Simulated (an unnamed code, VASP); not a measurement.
# One calculation of Au3Cl2, two programs

```
Au Cl
1.0
     3.78161    0.00000    0.00000
    -1.89081    3.27497    0.00000
     0.00000    0.00000    9.88889
Au Cl
3 2
Direct
  0.00000 0.00000 0.00000
  0.33333 0.66667 0.83716
  0.66667 0.33333 0.16284
  0.33333 0.66667 0.31140
  0.66667 0.33333 0.68860
```

Alike in both runs: functional PBE; k mesh 12 × 12 × 4; occupations gaussian, width 0.1 eV; no spin polarisation.

The unnamed code relaxed the structure, and its values are those at the end. VASP's run is a single point on that final structure, the one shown.

|  | VASP | unnamed code |
| --- | --- | --- |
| version | VASP 6.6.1 | unnamed code |
| potentials or method | VASP PAW PBE potentials, release 64 (Au, Cl) | scalar-relativistic, plane waves, PAW |
| plane-wave cutoff (eV) | 520 | 420 |
| valence electrons in the cell | 47 | 71 |

```csv
,VASP,unnamed code,unnamed code less VASP
gap on the k mesh at the Fermi level (eV),none,none,-
pressure (GPa),-0.2,0.0,+0.18
rms of the force components (eV/Å),0.007,0.000,-0.0063
```

A gap of «none» marks a metal or a gap that the smearing closes. The functional is the same, so the differences come from potentials, cutoffs and numerics. VASP's potentials hold 47 valence electrons a cell and the unnamed code's 71, so a difference there can come from the potentials and not from the codes.

Neither program's run includes spin-orbit coupling.

Cost of the runs:

- unnamed code: 114 s of wall time on 1 thread of an Arm Neoverse V2, started by `dft run input.yaml --threads 1 --pin off --max-ram 2560MiB --backend cpu --events-out ev --progress --plain --runs-dir out`.

Each run was timed once on a host shared with other jobs, which can slow it. The unnamed code's time covers its whole relaxation, of 7 steps. The unnamed code was a development build.
